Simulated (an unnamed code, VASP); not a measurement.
## Two plane-wave programs on Si4O7

```xyz
11
Lattice="5.0281 0.0000 0.0000 0.0000 5.0281 0.0000 0.0000 0.0000 7.0089" Properties=species:S:1:pos:R:3 pbc="T T T"
Si    1.4987    1.4987    0.0000
Si    1.0153    4.0127    1.7522
Si    3.5294    3.5294    3.5044
Si    4.0127    1.0153    5.2567
O     2.0014    3.7186    3.0024
O     3.8235    4.5154    4.7547
O     3.0267    1.3095    6.5069
O     3.7186    2.0014    4.0064
O     4.5154    3.8235    2.2542
O     1.1410    1.3354    1.7033
O     0.5126    1.2045    5.7587
```

Change from the starting cell: O vacancy; atom 10 moved 0.750 of the way to it and +0.675 Å across, host rigid.

Alike in both runs: task single point; functional PBEsol; k mesh 4 × 4 × 4; occupations gaussian, width 0.05 eV; no spin polarisation.

|  | VASP | unnamed code |
| --- | --- | --- |
| version | VASP 6.6.1 | unnamed code |
| potentials or method | VASP PAW PBE potentials, release 64 (Si, O) | scalar-relativistic, plane waves, PAW |
| plane-wave cutoff (eV) | 520 | 420 |
| valence electrons in the cell | 58 | 58 |

VASP gave:

```
gap on the k mesh at the Fermi level (eV)                     : 1.39
least direct gap on the mesh (eV)                             : 1.41
pressure (GPa)                                                : -3.9
traceless stress, the component that is largest in VASP (GPa) : 5.02
rms of the force components (eV/Å)                            : 1.194
```

Q: Estimate the unnamed code's values.

A: gap on the k mesh at the Fermi level (eV): 1.40; least direct gap on the mesh (eV): 1.42; pressure (GPa): -4.3; traceless stress, the component that is largest in VASP (GPa): 4.90; rms of the force components (eV/Å): 1.204.

VASP's potentials were made for PBE, not for PBEsol, and the unnamed code warns of the same on its side. Atom by atom the forces differ by 0.027 eV/Å (rms over components). The functional is the same, so the differences come from potentials, cutoffs and numerics.

Cost of the runs:

|  | VASP | unnamed code |
| --- | --- | --- |
| wall time | not given | 12 s |
| run on | 1 core | 4 threads |
| processor | virtual AMD Turin | Arm Neoverse V1 |
| launch command | `mpirun -np 1 vasp_std > vasp.out` | `dft run input.yaml --threads 4 --pin off --max-ram 8192MiB --backend cpu --events-out ev --progress --plain --runs-dir out` |

Each run was timed once on a host shared with other jobs, which can slow it. A run may also have computed things that aren't shown. The unnamed code was a development build. These times show the scale of the cost.
